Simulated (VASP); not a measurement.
## B16P16H (a cell with a defect): single point with PBE

System: B16P16H (a cell with a defect).

```
B P H
1.0
    -4.54810    4.54810   -4.54810
     4.54810    4.54810    4.54810
     4.54810   -4.54810   -4.54810
B P H
16 16 1
Direct
  0.00268 0.00169 0.99903
  0.99115 0.24074 0.73625
  0.00449 0.50075 0.49784
  0.99826 0.74692 0.24755
  0.25488 0.00140 0.74878
  0.25125 0.25027 0.49614
  0.26444 0.50256 0.24749
  0.24664 0.74613 0.99575
  0.49846 0.99796 0.49943
  0.50224 0.24537 0.24756
  0.49745 0.49554 0.99260
  0.50244 0.75203 0.75886
  0.75532 0.99986 0.24755
  0.75425 0.25050 0.99732
  0.75365 0.50018 0.74633
  0.75246 0.75054 0.50257
  0.00407 0.99868 0.74831
  0.00093 0.24871 0.49385
  0.00762 0.50045 0.24760
  0.99986 0.74997 0.99888
  0.24852 0.99865 0.49624
  0.25404 0.24937 0.24759
  0.23824 0.48807 0.97531
  0.25004 0.75050 0.75026
  0.50214 0.99291 0.24760
  0.50338 0.24975 0.99914
  0.50335 0.49797 0.74689
  0.51054 0.76036 0.51984
  0.75465 0.00243 0.00126
  0.74738 0.24783 0.74491
  0.75179 0.49817 0.49600
  0.74612 0.74714 0.24759
  0.43448 0.60665 0.24766
```

```
Program             : VASP 6.6.1
Task                : single point
Functional          : PBE
Potentials or basis : VASP PAW PBE potentials, release 64 (B, P, H)
Cutoff              : 420 eV
k mesh              : 1 × 1 × 1
Occupations         : fermi-dirac, width 0.01 eV
Spin                : collinear spin
Fixed moment        : 1 μB
```

- Pressure: 2.6 GPa
- Largest force: 0.019 eV/Å
- Net moment: 1.00 μB per cell
- Site moments: B +0.01, +0.02, +0.00, -0.01 (each value once); P +0.00, +0.01, +0.03, -0.00, +0.06 (each value once); H +0.06 μB
- Valence electrons inside the program's atomic spheres: B 1.94, 1.97, 1.93, 1.95, 1.96 (each value once); P 2.58, 2.57, 2.55, 2.54, 2.56 (each value once); H 0.59

Forces in eV/Å, atoms in the order of the input:
```
B    0.000 -0.001  0.000
B    0.001 -0.001  0.003
B    0.001  0.000 -0.002
B    0.001 -0.002 -0.001
B   -0.001  0.005 -0.002
B    0.000 -0.002  0.000
B    0.009 -0.016  0.005
B    0.002  0.001  0.002
B    0.001  0.001  0.003
B    0.004 -0.001  0.003
B    0.001  0.000 -0.003
B    0.005  0.000  0.000
B    0.000  0.009 -0.001
B   -0.001  0.000  0.000
B   -0.001  0.006 -0.004
B   -0.002  0.000  0.000
P   -0.003  0.002  0.002
P    0.003 -0.004 -0.003
P   -0.008  0.015 -0.007
P    0.004 -0.003  0.002
P   -0.001 -0.001  0.003
P    0.000 -0.001  0.001
P   -0.009  0.004  0.013
P   -0.001 -0.004 -0.002
P   -0.005  0.000 -0.004
P    0.004  0.002 -0.004
P    0.001  0.001 -0.002
P    0.012  0.002 -0.008
P   -0.004 -0.006  0.002
P   -0.002 -0.005  0.001
P   -0.005  0.002  0.004
P    0.000 -0.003  0.002
H   -0.005  0.001 -0.003
```

Stress tensor (GPa, compression positive):
```
 4.04 -0.36 -3.45
-0.36 -0.28 -0.35
-3.45 -0.35  4.03
```

Run time: 110 s on 1 thread of Intel Xeon 8481C, with other jobs on the host, peak memory 0.49 GiB.

Caveat: the k points lie up to 0.98 Å⁻¹ apart, too coarse for converged energies, forces and pressures; the total moment is fixed, so each spin has its own Fermi level and the state may be an excited one.
